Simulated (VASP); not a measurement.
## MgS: dielectric tensor with LDA

MgS:

```
Mg S
1.0
     4.03462    0.00000    0.00000
    -2.01731    3.49409    0.00000
     0.00000    0.00000    6.43229
Mg S
2 2
Direct
  0.66667 0.33333 0.49576
  0.33333 0.66667 0.99575
  0.33333 0.66667 0.37924
  0.66667 0.33333 0.87924
```

* Program: VASP 6.6.1
* Task: dielectric tensor
* Functional: LDA
* Potentials or basis: VASP PAW LDA potentials, release 64 (Mg, S)
* Cutoff: 520 eV
* k mesh: 5 × 5 × 3
* Occupations: gaussian, width 0.01 eV
* Spin: no spin polarisation
* Dipole correction: no
* Further INCAR settings: ALGO = Normal; EDIFF = 1e-08

* Band gap on the k mesh: 3.16 eV
* Electronic dielectric tensor (diagonal): 4.22, 4.22, 4.30
* Born charges (mean of the diagonal): Mg +1.92; S -1.92 e

Levels at points of the mesh, in eV from the valence-band top:
| k point | band 5 | band 6 | band 7 | band 8 | band 9 | band 10 | band 11 | band 12 |
| --- | --- | --- | --- | --- | --- | --- | --- | --- |
| (0.00, 0.00, 0.00) | -0.59 | -0.16 | -0.16 | 0.00 | 3.16 | 4.43 | 7.28 | 7.28 |

Electronic dielectric tensor:
```
4.22 0.00 0.00
0.00 4.22 0.00
0.00 0.00 4.30
```

Born effective charge tensors (e):
atom 1, Mg
```
1.90 0.00 0.00
0.00 1.90 0.00
0.00 0.00 1.97
```
atom 2, Mg
```
1.90 0.00 0.00
0.00 1.90 0.00
0.00 0.00 1.97
```
atom 3, S
```
-1.90  0.00  0.00
 0.00 -1.90  0.00
 0.00  0.00 -1.97
```
atom 4, S
```
-1.90  0.00  0.00
 0.00 -1.90  0.00
 0.00  0.00 -1.97
```

Wall time 2.3 min on 1 thread of Intel(R) Xeon(R) Platinum 8259CL CPU @ 2.50GHz (Skylake/Cascade Lake), on a shared host, peak memory 0.22 GiB.
